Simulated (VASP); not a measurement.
A run of VASP 6.6.1:

File INCAR:

```
PREC     = Accurate       # precision mode
ENCUT    = 520            # plane-wave cutoff, eV
EDIFF    = 1E-6           # SCF threshold, eV
ISMEAR   = 0              # smearing method
SIGMA    = 0.05           # smearing width, eV
LREAL    = False          # projectors in reciprocal space
LASPH    = True           # aspherical terms in the spheres
NELM     = 80             # most SCF steps
ALGO     = Normal         # electronic algorithm
ISIF     = 2              # what is computed and relaxed
LWAVE    = False          # write WAVECAR
LCHARG   = False          # write CHGCAR
GGA      = PS             # functional
IVDW     = 12             # dispersion correction
NBANDS   = 19             # bands
```

Contents of KPOINTS:

```
Automatic mesh
0
Gamma
  9 9 9
```

The input POSCAR:

```
NaHF2
1.0
    1.7538500000      1.0125857696      4.5691544269
   -1.7538500000      1.0125857696      4.5691544269
    0.0000000000     -2.0251715392      4.5691544269
Na H F
1 1 2
Direct
    0.0000000000      0.0000000000      0.0000000000
    0.5000000000      0.5000000000      0.5000000000
    0.4168825606      0.4168825606      0.4168825606
    0.5831174394      0.5831174394      0.5831174394
```

Potentials or basis: VASP PAW PBE potentials, release 64 (Na_pv, H, F).

Command:

```bash
$ cat potpaw_PBE.64/Na_pv/POTCAR potpaw_PBE.64/H/POTCAR potpaw_PBE.64/F/POTCAR > POTCAR
$ mpirun -np 1 vasp_std > vasp.out
```

Hardware: 1 thread of Intel Xeon 8481C, on a shared host.

Problem. Estimate the wall time of this run.

Solution. Run time: 2.1 min on 1 thread of Intel Xeon 8481C (shared host), peak memory 0.27 GiB. Counts: scf iterations 13, k points 85.
